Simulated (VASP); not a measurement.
CuO: single point with PBE+U

The system is CuO.

```xyz
2
Lattice="2.8363 0.0000 0.0000 -1.4182 2.4563 0.0000 0.0000 0.0000 2.7681" Properties=species:S:1:pos:R:3 pbc="T T T"
Cu    0.0000    0.0000    0.0000
O     1.4182    0.8188    1.3841
```

| Property | Result |
| --- | --- |
| Program | VASP 6.6.1 |
| Task | single point |
| Functional | PBE |
| Potentials or basis | VASP PAW PBE potentials, release 64 (Cu_sv_GW, O) |
| Cutoff | 820 eV |
| k mesh | 8 × 8 × 7 |
| Occupations | gaussian, width 0.05 eV |
| Spin | collinear spin, ferromagnetic start |
| Starting moments | [0.45, 0.66] μB |
| Hubbard terms | Cu d U = 6.0 eV |

- Pressure: -1.0 GPa
- Band gap on the k mesh: zero (filled and empty bands overlap)
- Net moment: 1.00 μB per cell
- Site moments: Cu +0.52; O +0.46 μB
- Valence electrons inside the program's atomic spheres: Cu 17.48; O 4.90

Stress tensor (GPa, compression positive):
```
 2.50  0.00  0.00
 0.00  2.50  0.00
 0.00  0.00 -7.97
```

Levels at points of the mesh, in eV from the Fermi level:
Spin up:
```csv
k point,band 9,band 10,band 11,band 12,band 13,band 14,band 15,band 16,band 17,band 18
"(0.00, 0.00, 0.00)",-3.50,-3.50,-2.61,-0.72,-0.72,1.47,15.28,17.14,17.14,19.11
"(0.50, 0.00, 0.00)",-3.60,-3.32,-2.50,-2.19,-0.49,6.43,9.07,15.48,17.67,17.96
```
Spin down:
| k point | band 8 | band 9 | band 10 | band 11 | band 12 | band 13 | band 14 | band 15 | band 16 | band 17 |
| --- | --- | --- | --- | --- | --- | --- | --- | --- | --- | --- |
| (0.00, 0.00, 0.00) | -3.90 | -1.86 | -1.22 | -1.22 | 0.12 | 0.12 | 1.69 | 15.34 | 17.20 | 17.20 |
| (0.50, 0.00, 0.00) | -3.39 | -2.69 | -2.00 | -1.49 | -1.34 | 0.99 | 6.53 | 9.54 | 15.56 | 17.87 |

Eigenvalues of the final occupation matrices:
```
    site  spin  trace               eigenvalues
site 1 d     1   4.78  0.95 0.95 0.95 0.97 0.97
site 1 d     2   4.25  0.73 0.73 0.93 0.93 0.94
```

Run time: 79 s on 1 thread of Intel(R) Xeon(R) Platinum 8259CL CPU @ 2.50GHz (Skylake/Cascade Lake) (shared host), peak memory 0.22 GiB.

Caveat: the stress differs along the axes, from -8 to 3 GPa; a cell with one magnetic atom can't hold antiferromagnetic order, which such compounds often take. The state reached can hang on the start; a lower one may exist.
